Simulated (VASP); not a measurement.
# Al4CoNi3 (P4/mmm) in VASP: single point with PBE

Aim: the single point of Al4CoNi3 with PBE.

Program: VASP 6.6.1. These are calculated values, not measurements. Logs are shortened: lines on timing, memory, paths and dates and some standing lists are left out, and cuts for length are marked.

## 1. The cell of the first run

Symmetry: P4/mmm, No. 123, tetragonal system. Conventional cell: a = 4.083 Å, b = 4.083 Å, c = 5.767 Å, α = 90.00°, β = 90.00°, γ = 90.00°. Al (site symmetry 2mm) has 2 Co at 2.49 Å and 6 Ni at 2.49 to 2.50 Å and 6 Al at 2.87 to 2.90 Å within 3.3 Å. Within 3.3 Å of Co (site symmetry 4/mmm) lie 8 Al at 2.49 Å and 6 Ni at 2.88 to 2.89 Å. Ni (site symmetry 4/mmm) has 8 Al at 2.50 Å and 6 Ni at 2.88 to 2.89 Å within 3.3 Å. Within 3.3 Å of Ni (site symmetry 4/mmm) lie 8 Al at 2.49 Å and 2 Ni at 2.88 Å and 4 Co at 2.89 Å. Ni (site symmetry 4/mmm) has 8 Al at 2.50 Å and 2 Co at 2.88 Å and 4 Ni at 2.89 Å within 3.3 Å.

## 2. Single point, PBE, collinear spin, ferromagnetic start

The input, INCAR:

```
SYSTEM = Al4CoNi3
PREC = Accurate ; ENCUT = 520
EDIFF = 1E-7 ; ISMEAR = 0
SIGMA = 0.1 ; LREAL = .False.
LASPH = .True. ; NELM = 150
ALGO = Normal ; ISIF = 2
LWAVE = .False. ; LCHARG = .True.
ISPIN = 2 ; MAGMOM = 0 0 0 0 0.66 0 0.15 0
LORBIT = 11 ; LMAXMIX = 4
GGA = PE ; LVHAR = .True.
NBANDS = 40 ; KPAR = 4
```

The input, KPOINTS:

```
regular mesh
0
Gamma
  10 10 8
  0 0 0
```

The input, POSCAR:

```
Al4CoNi3
1.0
    4.0831345756      0.0000000000      0.0000000000
    0.0000000000      4.0831345756      0.0000000000
    0.0000000000      0.0000000000      5.7670768745
Al Co Ni
4 1 3
Direct
    0.5000000000      0.0000000000      0.7513390904
    0.5000000000      0.0000000000      0.2486609096
    0.0000000000      0.5000000000      0.7513390904
    0.0000000000      0.5000000000      0.2486609096
    0.5000000000      0.5000000000      0.0000000000
    0.0000000000      0.0000000000      0.5000000000
    0.0000000000      0.0000000000      0.0000000000
    0.5000000000      0.5000000000      0.5000000000
```

Potentials or basis: VASP PAW PBE potentials, release 64 (Al, Co, Ni).

Command:

```sh
cat potpaw_PBE.64/Al/POTCAR potpaw_PBE.64/Co/POTCAR potpaw_PBE.64/Ni/POTCAR > POTCAR
mpirun -np 4 vasp_std > vasp.out
```

OUTCAR:

```text
SYSTEM = Al4CoNi3
   PREC = Accurate
   ENCUT = 520
   EDIFF = 1E-7
   ISMEAR = 0
   LREAL = .False.
   LASPH = .True.
   NELM = 150
   ISIF = 2
   ISPIN = 2
   LORBIT = 11
   GGA = PE

 ion  position               nearest neighbor table
   1  0.500  0.000  0.751-   5 2.49   7 2.49   5 2.49   7 2.49   6 2.50   8 2.50   6 2.50   8 2.50
                             2 2.87   3 2.89   3 2.89   3 2.89   3 2.89   2 2.90
   2  0.500  0.000  0.249-   5 2.49   7 2.49   5 2.49   7 2.49   6 2.50   8 2.50   6 2.50   8 2.50
                             1 2.87   4 2.89   4 2.89   4 2.89   4 2.89   1 2.90
   3  0.000  0.500  0.751-   5 2.49   7 2.49   7 2.49   5 2.49   6 2.50   6 2.50   8 2.50   8 2.50
                             4 2.87   1 2.89   1 2.89   1 2.89   1 2.89   4 2.90
   4  0.000  0.500  0.249-   5 2.49   7 2.49   7 2.49   5 2.49   6 2.50   6 2.50   8 2.50   8 2.50
                             3 2.87   2 2.89   2 2.89   2 2.89   2 2.89   3 2.90
   5  0.500  0.500  0.000-   1 2.49   2 2.49   3 2.49   4 2.49   1 2.49   2 2.49   3 2.49   4 2.49
                             8 2.88   8 2.88   7 2.89   7 2.89   7 2.89   7 2.89
   6  0.000  0.000  0.500-   1 2.50   2 2.50   3 2.50   4 2.50   3 2.50   4 2.50   1 2.50   2 2.50
                             7 2.88   7 2.88   8 2.89   8 2.89   8 2.89   8 2.89
   7  0.000  0.000  0.000-   1 2.49   2 2.49   3 2.49   4 2.49   3 2.49   4 2.49   1 2.49   2 2.49
                             6 2.88   6 2.88   5 2.89   5 2.89   5 2.89   5 2.89
   8  0.500  0.500  0.500-   1 2.50   2 2.50   3 2.50   4 2.50   1 2.50   2 2.50   3 2.50   4 2.50
                             5 2.88   5 2.88   6 2.89   6 2.89   6 2.89   6 2.89

  LATTYP: Found a simple tetragonal cell.
 ALAT       =     4.0831345756
 C/A-ratio  =     1.4124141068

  Lattice vectors:

 A1 = (   4.0831345756,   0.0000000000,   0.0000000000)
 A2 = (   0.0000000000,   4.0831345756,   0.0000000000)
 A3 = (   0.0000000000,   0.0000000000,   5.7670768745)

Analysis of symmetry for initial positions (statically):
=====================================================================
 Subroutine PRICEL returns:
 Original cell was already a primitive cell.

 Routine SETGRP: Setting up the symmetry group for a
 simple tetragonal supercell.

 Subroutine GETGRP returns: Found 16 space group operations
 (whereof 16 operations were pure point group operations)
 out of a pool of 16 trial point group operations.

The static configuration has the point symmetry D_4h.

Analysis of symmetry for dynamics (positions and initial velocities):
=====================================================================
 Subroutine PRICEL returns:
 Original cell was already a primitive cell.

 Routine SETGRP: Setting up the symmetry group for a
 simple tetragonal supercell.

 Subroutine GETGRP returns: Found 16 space group operations
 (whereof 16 operations were pure point group operations)
 out of a pool of 16 trial point group operations.

The dynamic configuration has the point symmetry D_4h.

Analysis of structural, dynamic, and magnetic symmetry:
=====================================================================
 Subroutine PRICEL returns:
 Original cell was already a primitive cell.

 Routine SETGRP: Setting up the symmetry group for a
 simple tetragonal supercell.

 Subroutine GETGRP returns: Found 16 space group operations
 (whereof 16 operations were pure point group operations)
 out of a pool of 16 trial point group operations.

The overall configuration has the point symmetry D_4h.

 Subroutine INISYM returns: Found 16 space group operations
 (whereof 16 operations are pure point group operations),
 and found     1 'primitive' translations

----------------------------------------------------------------------------------------

                                     Primitive cell

  volume of cell :      96.1486

  direct lattice vectors                    reciprocal lattice vectors
     4.083134576  0.000000000  0.000000000     0.244909880  0.000000000  0.000000000
     0.000000000  4.083134576  0.000000000     0.000000000  0.244909880  0.000000000
     0.000000000  0.000000000  5.767076874     0.000000000  0.000000000  0.173398070

  length of vectors
     4.083134576  4.083134576  5.767076874     0.244909880  0.244909880  0.173398070

  position of ions in fractional coordinates (direct lattice)
     0.500000000  0.000000000  0.751339090
     0.500000000  0.000000000  0.248660910
     0.000000000  0.500000000  0.751339090
     0.000000000  0.500000000  0.248660910
     0.500000000  0.500000000  0.000000000
     0.000000000  0.000000000  0.500000000
     0.000000000  0.000000000  0.000000000
     0.500000000  0.500000000  0.500000000

  ion indices of the primitive-cell ions
   primitive index   ion index
                 1           1
                 2           2
                 3           3
                 4           4
                 5           5
                 6           6
                 7           7
                 8           8

----------------------------------------------------------------------------------------

 KPOINTS: regular mesh

Automatic generation of k-mesh.
 Grid dimensions read from file:
 generate k-points for:   10   10    8

 Generating k-lattice:

  Cartesian coordinates                     Fractional coordinates (reciprocal lattice)
     0.024490988  0.000000000  0.000000000     0.100000000  0.000000000  0.000000000
     0.000000000  0.024490988  0.000000000     0.000000000  0.100000000  0.000000000
     0.000000000  0.000000000  0.021674759     0.000000000  0.000000000  0.125000000

  Length of vectors
     0.024490988  0.024490988  0.021674759

  Shift w.r.t. Gamma in fractional coordinates (k-lattice)
     0.000000000  0.000000000  0.000000000

 Subroutine IBZKPT returns following result:
 ===========================================

 Found    105 irreducible k-points:

 Following reciprocal coordinates:
            Coordinates               Weight
  0.000000  0.000000  0.000000      1.000000
  0.100000  0.000000  0.000000      4.000000
  0.200000  0.000000  0.000000      4.000000
  0.300000  0.000000  0.000000      4.000000
  0.400000  0.000000  0.000000      4.000000
  0.500000  0.000000  0.000000      2.000000
[... 16 lines left out ...]
  0.100000  0.000000  0.125000      8.000000
  0.200000  0.000000  0.125000      8.000000
 [... further k-points ...]
   k-points           NKPTS =    105   k-points in BZ     NKDIM =    105   number of bands    NBANDS=     40
   number of dos      NEDOS =    301   number of ions     NIONS =      8
   total plane-waves  NPLWV =  43200
   dimension x,y,z NGX =    30 NGY =   30 NGZ =   48
   dimension x,y,z NGXF=    60 NGYF=   60 NGZF=   96
   ions per type =               4   1   3
   NGX,Y,Z   is equivalent  to a cutoff of  12.21, 12.21, 13.84 a.u.
   NGXF,Y,Z  is equivalent  to a cutoff of  24.43, 24.43, 27.67 a.u.
 SYSTEM =  Al4CoNi3
   PREC   = accura    normal or accurate (medium, high low for compatibility)
   ISTART =      0    job   : 0-new  1-cont  2-samecut
   ICHARG =      2    charge: 1-file 2-atom 10-const
   ISPIN  =      2    spin polarized calculation?
   LNONCOLLINEAR =      F non collinear calculations
   LSORBIT =      F    spin-orbit coupling
   LASPH  =      T    aspherical Exc in radial PAW
   ENCUT  =  520.0 eV  38.22 Ry    6.18 a.u.   7.59  7.59 10.72*2*pi/ulx,y,z
   NELM   =    150;   NELMIN=  2; NELMDL= -5     # of ELM steps
   EDIFF  = 0.1E-06   stopping-criterion for ELM
   LREAL  =      F    real-space projection
   EDIFFG = 0.1E-05   stopping-criterion for IOM
   NSW    =      0    number of steps for IOM
   IBRION =     -1    ionic relax: 0-MD 1-quasi-New 2-CG
   NFREE  =      0    steps in history (QN), initial steepest desc. (CG)
   ISIF   =      2    stress and relaxation
   ISYM   =      2    0-nonsym 1-usesym 2-fastsym
   POTIM  = 0.5000    time-step for ionic-motion
   TEBEG  =    0.0;   TEEND  =   0.0 temperature during run
   PSTRESS=    0.0 pullay stress
   NELECT =      51.0000    total number of electrons
   NUPDOWN=      -1.0000    fix difference up-down
   EMIN   =  10.00;   EMAX   =-10.00  energy-range for DOS
   EFERMI =   0.00;   METHOD = LEGACY
   ISMEAR =     0;   SIGMA  =   0.10  broadening in eV -4-tet -1-fermi 0-gaus
   EFERMI_NEDOS =   21; number of points for ismear=-14 and -15
   IALGO  =     38    algorithm
   IMIX   =      4    mixing-type and parameters
     AMIX     =   0.40;   BMIX     =  1.00
     AMIX_MAG =   1.60;   BMIX_MAG =  1.00
  volume/ion in A,a.u.               =      12.02        81.11
  Fermi-wavevector in a.u.,A,eV,Ry     =   1.325207  2.504279 23.894206  1.756175
  Thomas-Fermi vector in A             =   2.454685
   LORBIT       =     11    0 simple, 1 ext, 2 COOP (PROOUT), +10 PAW based schemes
   GGA     = PE    functional components
   LHFCALC =     F    Hartree Fock is set to
   AEXX    =    0.0000 exact exchange contribution
   IVDW    =     0    specifies the selected vdW correction
   LEPSILON=     F    determine dielectric tensor
   LRPA    =     F    only Hartree local field effects (RPA)
 spin polarized calculation
 Gauss-broadening in eV      SIGMA  =   0.10
  energy-cutoff  :      520.00
  volume of cell :       96.15
 maximum number of plane-waves:      2616
   NGX = 15   NGY = 15   NGZ = 21

 number of electron      51.0000051 magnetization       0.7784037

 Free energy of the ion-electron system (eV)
  ---------------------------------------------------
  ext. energy  EPLUGINS =         0.00000000
  ---------------------------------------------------
  free energy    TOTEN  =       -43.48953820 eV

  energy without entropy =      -43.46524829  energy(sigma->0) =      -43.47739324

 E-fermi :  10.0094     XC(G=0): -12.0383

 val. band max:        9.9926242833   @ k =   0.2000   0.0000   0.3750
 cond. band min:      10.0142363365   @ k =   0.2000   0.2000   0.2500
 fundamental gap:      0.0216120532
 Fermi energy:        10.0093797620

 spin component 1

 k-point     1 :       0.0000    0.0000    0.0000
  band No.  band energies     occupation
      1      -1.0453      1.00000
      2       3.1525      1.00000
      3       3.3048      1.00000
      4       4.7225      1.00000
      5       5.9453      1.00000
      6       5.9453      1.00000
[... 29 lines left out ...]
     36      15.5250      0.00000
     37      15.5700      0.00000
[... 918 lines left out ...]
     36      15.7317      0.00000
     37      16.7642      0.00000

 [... further k-points ...]

 spin component 2

 k-point     1 :       0.0000    0.0000    0.0000
  band No.  band energies     occupation
      1      -1.0406      1.00000
      2       3.1527      1.00000
      3       3.3347      1.00000
      4       4.7619      1.00000
      5       6.0013      1.00000
      6       6.0013      1.00000
[... 29 lines left out ...]
     36      15.5314      0.00000
     37      15.5764      0.00000
[... 918 lines left out ...]
     36      15.7807      0.00000
     37      16.7931      0.00000

 [... further k-points ...]

 [bands above 37 left out]

------------------------ aborting loop because EDIFF is reached ----------------------------------------

  FORCE on cell =-STRESS in cart. coord.  units (eV):
  Direction    XX          YY          ZZ          XY          YZ          ZX
  --------------------------------------------------------------------------------------
  -------------------------------------------------------------------------------------
  Total       -0.0262488     -0.0262488      0.0013006      0.0000000      0.0000000     -0.0000000
  in kB       -0.4373986     -0.4373986      0.0216726      0.0000000      0.0000000     -0.0000000
  external PRESSURE =      -0.2843749 kB  Pullay stress =       0.0000000 kB

 VOLUME and BASIS-vectors are now :
 -----------------------------------------------------------------------------
  energy-cutoff  :      520.00
  volume of cell :       96.15
      direct lattice vectors                 reciprocal lattice vectors
     4.083134576  0.000000000  0.000000000     0.244909880  0.000000000  0.000000000
     0.000000000  4.083134576  0.000000000     0.000000000  0.244909880  0.000000000
     0.000000000  0.000000000  5.767076874     0.000000000  0.000000000  0.173398070

 POSITION                                       TOTAL-FORCE (eV/Angst)
 -----------------------------------------------------------------------------------
      2.04157      0.00000      4.33303         0.000000      0.000000      0.007632
      2.04157      0.00000      1.43405        -0.000000      0.000000     -0.007632
      0.00000      2.04157      4.33303         0.000000      0.000000      0.007632
      0.00000      2.04157      1.43405         0.000000      0.000000     -0.007632
      2.04157      2.04157      0.00000         0.000000      0.000000      0.000000
      0.00000      0.00000      2.88354         0.000000      0.000000      0.000000
      0.00000      0.00000      0.00000         0.000000      0.000000      0.000000
      2.04157      2.04157      2.88354         0.000000      0.000000      0.000000
 -----------------------------------------------------------------------------------
    total drift:                                0.000000      0.000000      0.000000

  FREE ENERGIE OF THE ION-ELECTRON SYSTEM (eV)
  ---------------------------------------------------
  free  energy   TOTEN  =       -43.4895382039 eV

  energy  without entropy=      -43.4652482860  energy(sigma->0) =      -43.47739324

 total charge

# of ion       s       p       d       tot
------------------------------------------
    1        0.386   0.412   0.000   0.798
    2        0.386   0.412   0.000   0.798
    3        0.386   0.412   0.000   0.798
    4        0.386   0.412   0.000   0.798
    5        0.432   0.469   7.498   8.400
    6        0.477   0.499   8.475   9.451
    7        0.471   0.526   8.455   9.451
    8        0.468   0.515   8.458   9.440
--------------------------------------------------
tot          3.390   3.657  32.885  39.933

 magnetization (x)

# of ion       s       p       d       tot
------------------------------------------
    1       -0.000   0.001   0.000   0.001
    2       -0.000   0.001   0.000   0.001
    3       -0.000   0.001   0.000   0.001
    4       -0.000   0.001   0.000   0.001
    5        0.009   0.006   0.549   0.564
    6        0.003   0.008   0.013   0.024
    7        0.003  -0.006   0.125   0.122
    8        0.003  -0.003   0.084   0.084
--------------------------------------------------
tot          0.016   0.009   0.772   0.796
```

Run time: 5.2 min. Hardware: 4 MPI ranks of AMD EPYC 7R13 (Zen 3), shared host; peak memory 0.64 GiB.

Results:

```
Free energy                                           : -43.4895 eV
Pressure                                              : 0.0 GPa
Largest force                                         : 0.008 eV/Å
Net moment                                            : 0.78 μB per cell
Site moments                                          : Al +0.00; Co +0.56; Ni +0.02, +0.12, +0.08 μB
Valence electrons inside the program's atomic spheres : Al 0.80; Co 8.40; Ni 9.45, 9.44 (each value once)
```

Forces on the atoms (eV/Å):
```
Al   0.000  0.000  0.008
Al   0.000  0.000 -0.008
Al   0.000  0.000  0.008
Al   0.000  0.000 -0.008
Co   0.000  0.000  0.000
Ni   0.000  0.000  0.000
Ni   0.000  0.000  0.000
Ni   0.000  0.000  0.000
```
